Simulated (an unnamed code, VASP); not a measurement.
# Cr: VASP beside the unnamed code

INCAR

```
SYSTEM = Cr
ALGO = Normal ; EDIFF = 1E-6
ENCUT = 500 ; GGA = PS
GGA_COMPAT = .False. ; ISIF = 2
ISMEAR = -1 ; LASPH = .True.
LCHARG = .False. ; LREAL = .False.
LWAVE = .False. ; NBANDS = 19
NELM = 120 ; PREC = Accurate
SIGMA = 0.1
```

Contents of KPOINTS:

```
k-points
0
Gamma
  12 12 12
  0 0 0
```

Contents of POSCAR:

```
Cr
1.0
    0.0000000000      2.6030700296      2.6030700296
    2.6030700296      0.0000000000      2.6030700296
    2.6030700296      2.6030700296      0.0000000000
Cr
2
Direct
    0.1250000000      0.1250000000      0.1250000000
    0.8750000000      0.8750000000      0.8750000000
```

Input for the unnamed code:

```yaml
crystal:
  lattice:
    - [0.0, 2.6030700296, 2.6030700296]
    - [2.6030700296, 0.0, 2.6030700296]
    - [2.6030700296, 2.6030700296, 0.0]
  atoms:
    - { symbol: Cr, position: [0.125, 0.125, 0.125] }
    - { symbol: Cr, position: [0.875, 0.875, 0.875] }
hamiltonian:
  xc: pbesol
  pseudopotentials:
    kind: paw
    paw:
      Cr: "pseudopotentials/Cr.paw"
basis:
  ecutwfc: 420
  fft_grid_basis: typed
kpoints:
  mp_grid: { grid: [12, 12, 12], shift: [0, 0, 0] }
magnetization:
  spin_polarized: false
scf:
  occupations: { method: fermi_dirac, width: 0.1 }
  lower_state_search: "off"
output:
  stress: true
```

Alike in both runs: task single point; functional PBEsol; k mesh 12 × 12 × 12; occupations fermi-dirac, width 0.1 eV; no spin polarisation.

|  | VASP | unnamed code |
| --- | --- | --- |
| version | VASP 6.6.1 | unnamed code |
| potentials or method | VASP PAW PBE potentials, release 64 (Cr_pv) | plane waves (420 eV) with PAW, scalar-relativistic |
| plane-wave cutoff (eV) | 500 | 420 |
| valence electrons in the cell | 24 | 28 |

VASP gave:

* pressure (GPa): -10.4

**Question.** Estimate the unnamed code's values.

**Answer.** Pressure (GPa): -10.3.

VASP's potentials were made for PBE, not for PBEsol, and the unnamed code warns of the same on its side. With one functional, cell and mesh, what is left measures potentials, basis and numerics. VASP's potentials hold 24 valence electrons a cell and the unnamed code's 28, so a difference there can come from the potentials and not from the codes.

Run times:

- unnamed code: 0.65 s of wall time on 2 threads of an AMD EPYC 9R45 (Zen 5).

Each run was timed once on a host shared with other jobs, which can slow it. A run may also have computed things that aren't shown. The unnamed code was a development build. These times show the scale of the cost.
